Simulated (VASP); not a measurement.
Input of a VASP 6.6.1 run:

The input INCAR:

```
  ALGO = Normal
  DIPOL = 0.5 0.5 0.500
  EDIFF = 1E-6
  ENCUT = 400
  GGA = PE
  GGA_COMPAT = F
  IDIPOL = 3
  ISIF = 2
  ISMEAR = 0
  IVDW = 12
  LASPH = T
  LCHARG = T
  LDIPOL = T
  LELF = T
  LREAL = F
  LVACPOTAV = T
  LVHAR = T
  LWAVE = F
  NBANDS = 20
  NELM = 120
  NELMDL = -8
  PREC = Accurate
  SIGMA = 0.1
```

Contents of KPOINTS:

```
k-points
0
Gamma
  15 15 1
```

The input POSCAR:

```
NbTeS
1.0
    3.5330000000      0.0000000000      0.0000000000
   -1.7665000000      3.0596677516      0.0000000000
    0.0000000000      0.0000000000     32.0000000000
Nb S Te
1 1 1
Direct
    0.0000000000      0.0000000000      0.5055537711
    0.3333333333      0.6666666667      0.5491338187
    0.6666666667      0.3333333333      0.4451650687
```

Potentials or basis: VASP PAW PBE potentials, release 64 (Nb_sv, S, Te).

Launch:

```bash
$ cat potpaw_PBE.64/Nb_sv/POTCAR potpaw_PBE.64/S/POTCAR potpaw_PBE.64/Te/POTCAR > POTCAR
$ mpirun -np 1 vasp_std > vasp.out
```

(1) Estimate the dispersion energy per atom.

(2) Estimate the band gap on the k mesh.

(3) What does it give for the largest force?

Results:

(1) -0.341 eV.

(2) zero (an odd number of electrons rules out a gap without spin polarisation).

(3) 0.157 eV/Å.

Caveat: spin-orbit coupling is left out, which moves the levels of the heavy elements; an odd number of electrons without spin polarisation forces a metal; a magnetic or distorted state may lie lower.

Time and hardware: the PBE+D3(BJ) single point behind this (3 atoms in its input) took 4.4 min (wall time) on one MPI rank of Intel Xeon 8481C. The host was shared, so the time is rough.
